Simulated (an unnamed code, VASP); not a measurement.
**CaSe in VASP and in the unnamed code**

INCAR

```
SYSTEM = CaSe
PREC = Accurate
ENCUT = 500
EDIFF = 1E-6
ISMEAR = -1
SIGMA = 0.009
LREAL = .False.
LASPH = .True.
NELM = 120
ALGO = Normal
ISIF = 2
LWAVE = .False.
LCHARG = .False.
GGA = PE
NBANDS = 15
GGA_COMPAT = .False.
```

File KPOINTS:

```
Automatic mesh
0
Gamma
  4 4 4
  0 0 0
```

File POSCAR:

```
CaSe
1.0
    0.0000000000      2.9702381052      2.9702381052
    2.9702381052      0.0000000000      2.9702381052
    2.9702381052      2.9702381052      0.0000000000
Ca Se
1 1
Direct
    0.0000000000      0.0000000000      0.0000000000
    0.5000000000      0.5000000000      0.5000000000
```

Input for the unnamed code:

```yaml
crystal:
  lattice:
    - [0.0, 2.9702381052, 2.9702381052]
    - [2.9702381052, 0.0, 2.9702381052]
    - [2.9702381052, 2.9702381052, 0.0]
  atoms:
    - { symbol: Ca, position: [0.0, 0.0, 0.0] }
    - { symbol: Se, position: [0.5, 0.5, 0.5] }
basis:
  ecutwfc: 420
kpoints:
  mp_grid: { grid: [4, 4, 4] }
hamiltonian:
  xc: pbe
scf:
  occupations: { method: fermi_dirac, width: 0.009 }
  max_iter: 84
output:
  forces: true
  stress: true
  eigenvalues: true
```

Alike in both runs: task single point; functional PBE; k mesh 4 × 4 × 4; occupations fermi-dirac, width 0.009 eV; no spin polarisation.

```csv
,VASP,unnamed code
version,VASP 6.6.1,unnamed code
potentials or method,"VASP PAW PBE potentials, release 64 (Ca_sv, Se)","scalar-relativistic, plane waves, PAW"
plane-wave cutoff (eV),500,420
valence electrons in the cell,16,26
```

|  | VASP | unnamed code | unnamed code less VASP |
| --- | --- | --- | --- |
| gap on the k mesh at the Fermi level (eV) | 2.04 | 2.05 | +0.010 |
| least direct gap on the mesh (eV) | 2.97 | 2.98 | +0.009 |
| pressure (GPa) | 0.7 | 0.5 | -0.16 |

The functional is the same, so the differences come from potentials, cutoffs and numerics. VASP's potentials hold 16 valence electrons a cell and the unnamed code's 26, so a difference there can come from the potentials and not from the codes.

The k mesh is coarse, so the values compare programs but aren't converged.

Cost of the runs:

|  | VASP | unnamed code |
| --- | --- | --- |
| wall time | not given | 2 s |
| run on | 1 core | 1 thread |
| processor | Intel Xeon Platinum 8259CL (Skylake/Cascade Lake) | not recorded |
| launch command | `mpirun -np 1 vasp_std > vasp.out` | `dft run input.yaml --threads 1 --pin off --max-ram 1331MiB --backend cpu --events-out ev --progress --plain --runs-dir out` |

Each run was timed once on a host shared with other jobs, which can slow it. A run may also have computed things that aren't shown. The unnamed code was a development build.
